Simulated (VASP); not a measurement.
Write the native input for VASP 6.6.1 that does the following.

```yaml
Task: single point
Functional: LDA
Potentials_or_basis: VASP PAW LDA potentials, release 64 (Mg_sv, Al, C)
Cutoff: 840 eV
k_mesh: 12 × 12 × 6
Occupations: gaussian, width 0.01 eV
Spin: no spin polarisation
Dipole_correction: no
Further_INCAR_settings: ALGO = Normal; EDIFF = 1e-06; NBANDS = 20
```

The structure of MgAl2C2 lies in POSCAR:

```
MgAl2C2
1.0
    3.3642200772      0.0000000000      0.0000000000
   -1.6821100386      2.9135000508      0.0000000000
    0.0000000000      0.0000000000      5.7598981975
Mg Al C
1 2 2
Direct
    0.0000000000      0.0000000000      0.0000000000
    0.3333333333      0.6666666667      0.3498914544
    0.6666666667      0.3333333333      0.6501085456
    0.3333333333      0.6666666667      0.7296689386
    0.6666666667      0.3333333333      0.2703310614
```

These files were run (other wordings do the same):

INCAR

```
  ALGO = Normal
  EDIFF = 1E-6
  ENCUT = 840
  GGA = CA
  GGA_COMPAT = F
  ISIF = 2
  ISMEAR = 0
  LASPH = T
  LCHARG = T
  LELF = T
  LREAL = F
  LVHAR = T
  LWAVE = F
  NBANDS = 20
  NELM = 120
  PREC = Accurate
  SIGMA = 0.01
```

KPOINTS

```
k-points
0
Gamma
  12 12 6
```

Potentials or basis: VASP PAW LDA potentials, release 64 (Mg_sv, Al, C).

Run with:

```console
$ cat potpaw_LDA.64/Mg_sv/POTCAR potpaw_LDA.64/Al/POTCAR potpaw_LDA.64/C/POTCAR > POTCAR
$ mpirun -np 1 vasp_std > vasp.out
```

It gave:

The pressure is -2.5 GPa, the largest force is 0.010 eV/Å and the band gap on the k mesh is 1.76 eV (least direct gap 2.96 eV).

It took 3.8 min on 1 thread of AMD EPYC 7R43 64-Core Processor (Zen 3), with other jobs on the host, peak memory 0.31 GiB.
